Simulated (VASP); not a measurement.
**EuS: single point with PBE+D4+U**

Crystal: EuS.

```
Eu S
1.0
     0.00000    2.97850    2.97850
     2.97850    0.00000    2.97850
     2.97850    2.97850    0.00000
Eu S
1 1
Direct
  0.50000 0.50000 0.50000
  0.00000 0.00000 0.00000
```

```json
{
  "Program": "VASP 6.6.1",
  "Task": "single point",
  "Functional": "PBE",
  "Dispersion": "D4",
  "Potentials or basis": "VASP PAW PBE potentials, release 64 (Eu, S)",
  "Cutoff": "600 eV",
  "k mesh": "8 × 8 × 8",
  "Occupations": "gaussian, width 0.05 eV",
  "Spin": "collinear spin, ferromagnetic start",
  "Starting moments": "[7.0, 0.0] μB",
  "Hubbard terms": "Eu f U = 6.0 eV",
  "Dipole correction": "no",
  "Further INCAR settings": "ALGO = Normal; EDIFF = 1e-06; NBANDS = 22"
}
```

```yaml
Pressure: -0.8 GPa
Band_gap_on_the_k_mesh: 0.42 eV (least direct gap 0.69 eV)
Net_moment: 7.00 μB per cell
Site_moments: Eu +6.72; S -0.06 μB
Valence_electrons_inside_the_program's_atomic_spheres: Eu 14.89; S 3.77
Dispersion_energy_per_atom: -0.288 eV
```

Levels at points of the mesh, in eV from the valence-band top:
Spin up:
| k point | band 11 | band 12 | band 13 | band 14 | band 15 | band 16 | band 17 | band 18 | band 19 | band 20 |
| --- | --- | --- | --- | --- | --- | --- | --- | --- | --- | --- |
| (0.00, 0.00, 0.00) | -0.57 | -0.57 | 0.00 | 0.00 | 0.00 | 2.04 | 2.35 | 2.35 | 2.35 | 3.23 |
| (0.50, 0.00, 0.00) | -0.68 | -0.60 | -0.60 | -0.58 | -0.57 | 4.10 | 4.53 | 5.01 | 5.01 | 7.83 |
| (0.50, 0.50, 0.00) | -0.62 | -0.62 | -0.59 | -0.27 | -0.27 | 0.42 | 4.40 | 4.46 | 5.85 | 6.09 |
Spin down:
```csv
k point,band 4,band 5,band 6,band 7,band 8,band 9,band 10,band 11,band 12,band 13
"(0.00, 0.00, 0.00)",-16.23,-12.40,-1.49,-1.49,-1.49,2.49,3.00,3.00,3.00,3.97
"(0.50, 0.00, 0.00)",-16.27,-11.37,-4.08,-2.67,-2.67,4.25,5.21,5.99,5.99,7.47
"(0.50, 0.50, 0.00)",-16.37,-12.07,-2.65,-1.86,-1.86,0.94,5.07,5.25,6.79,7.28
```

Eigenvalues of the final occupation matrices:
```
    site  spin  trace                         eigenvalues
site 1 f     1   6.83  0.97 0.97 0.97 0.98 0.98 0.98 0.98
site 1 f     2   0.01  0.00 0.00 0.00 0.00 0.00 0.00 0.00
```

Wall time 110 s on 1 thread of Intel(R) Xeon(R) Platinum 8375C CPU @ 2.90GHz (Ice Lake), on a shared host, peak memory 0.29 GiB.

Caveat: spin-orbit coupling is left out, which moves the levels of the heavy elements; a cell with one magnetic atom can't hold antiferromagnetic order, which such compounds often take. A k mesh can miss the band edges.
